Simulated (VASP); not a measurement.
A run of VASP 6.6.1 is set up as follows.

Contents of POSCAR:

```
NiPtF6
1.0
    5.1078400000      0.0000000000      0.0000000000
    2.4462600000      4.4576180000      0.0000000000
    0.0000000000      0.0000000000     12.7884200000
Ni F Pt
1 6 1
Direct
    0.5778880000      0.5369020000      0.0230480000
    0.5083970000      0.2314260000      0.1399150000
    0.8976410000      0.5086440000      0.1373910000
    0.2566380000      0.9135490000      0.1414860000
    0.9035070000      0.2093370000      0.3204620000
    0.5369290000      0.9340580000      0.3083750000
    0.2242700000      0.5393690000      0.3132090000
    0.1957460000      0.2525700000      0.2294700000
```

The input INCAR.step1:

```
ALGO = Normal
EDIFF = 1E-5
ENCUT = 580
GGA = PE
GGA_COMPAT = False
ISMEAR = -1
LASPH = True
LCHARG = False
LREAL = False
LWAVE = True
NBANDS = 41
NELM = 120
NELMDL = -8
PREC = Accurate
SIGMA = 0.1
```

Contents of INCAR.step2:

```
ALGO = Normal
EDIFF = 1E-6
ENCUT = 580
GGA_COMPAT = False
ISIF = 2
ISMEAR = -1
ISTART = 1
LASPH = True
LCHARG = False
LMIXTAU = True
LREAL = False
LWAVE = False
METAGGA = R2SCAN
NBANDS = 41
NELM = 120
PREC = Accurate
SIGMA = 0.1
```

The input KPOINTS:

```
Automatic mesh
0
Gamma
  4 4 1
  0 0.5 0
```

Potentials or basis: VASP PAW PBE potentials, release 64 (Ni, F, Pt).

The run is started by

```sh
$ cat potpaw_PBE.64/Ni/POTCAR potpaw_PBE.64/F/POTCAR potpaw_PBE.64/Pt/POTCAR > POTCAR
$ cp INCAR.step1 INCAR
$ mpirun -np 1 vasp_std > vasp.out
$ cp INCAR.step2 INCAR
$ mpirun -np 1 vasp_std > vasp.out
```

What does it give for the band gap on the k mesh?

0.01 eV (least direct gap 0.05 eV).

Estimate the largest force.

6.377 eV/Å.

Forces in eV/Å, atoms in the order of the input:
```
Ni  -0.052 -0.037  3.179
F    1.168  1.012 -1.691
F   -1.534  1.994 -2.345
F   -0.756 -0.579 -1.187
F    1.716  0.468 -1.258
F   -1.030  1.664 -0.606
F   -0.391  0.539  0.127
Pt   0.879 -5.059  3.781
```

Caveat: there is no dipole correction, which matters where the two faces differ; the PAW data sets were made with another functional, which shifts forces and pressure a little; spin-orbit coupling is left out, which moves the levels of the heavy elements; the run has no spin polarisation. Spin polarisation is off, so any magnetic state and its effect on volume and gap are missing.

The r2SCAN single point behind this (8 atoms in its input) took 23 min (wall time) on one MPI rank of AMD EPYC 7R43 (Zen 3). The host was shared with other jobs, which can slow a run.
